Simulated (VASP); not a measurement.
Sr2AlO, 4 atoms in the cell. Symmetry: P4/mmm, No. 123, tetragonal system. Conventional cell: a = 4.546 Å, b = 4.546 Å, c = 3.920 Å, α = 90.00°, β = 90.00°, γ = 90.00°. Sr (site symmetry mmm) has 2 Al at 2.27 Å and 4 O at 3.00 Å and 4 Sr at 3.21 Å within 3.3 Å. Within 3.0 Å of Al (site symmetry 4/mmm) lie 4 Sr at 2.27 Å. O (site symmetry 4/mmm) has 8 Sr at 3.00 Å and 8 Al at 3.77 Å and 2 O at 3.92 Å within 4.0 Å. The cell was built from a structure type or drawn by symmetry, and may not be a known phase.

```yaml
Program: VASP 6.6.1
Task: relaxation of cell and atoms
Functional: PBE
Potentials_or_basis: VASP PAW PBE potentials, release 64 (Sr_sv, Al, O)
Cutoff: 600 eV
k_mesh: 4 × 4 × 5
Occupations: gaussian, width 0.2 eV
Spin: no spin polarisation
Dipole_correction: no
Further_INCAR_settings: ALGO = Normal; EDIFF = 1e-07; IBRION = 2; EDIFFG = -0.08; NSW = 36; ISIF = 3
```

Potentials or basis: VASP PAW PBE potentials, release 64 (Sr_sv, Al, O).

Command:

```bash
$ cat potpaw_PBE.64/Sr_sv/POTCAR potpaw_PBE.64/Al/POTCAR potpaw_PBE.64/O/POTCAR > POTCAR
$ mpirun -np 1 vasp_std > vasp.out
```

Hardware: 1 thread of Intel Xeon 8259CL, with other jobs on the host.

Q: Estimate the wall time of this run.

A: It took 6.5 min on 1 thread of Intel Xeon 8259CL, on a shared host, peak memory 0.23 GiB. Counts: scf iterations 101, k points 18, ion steps 6.
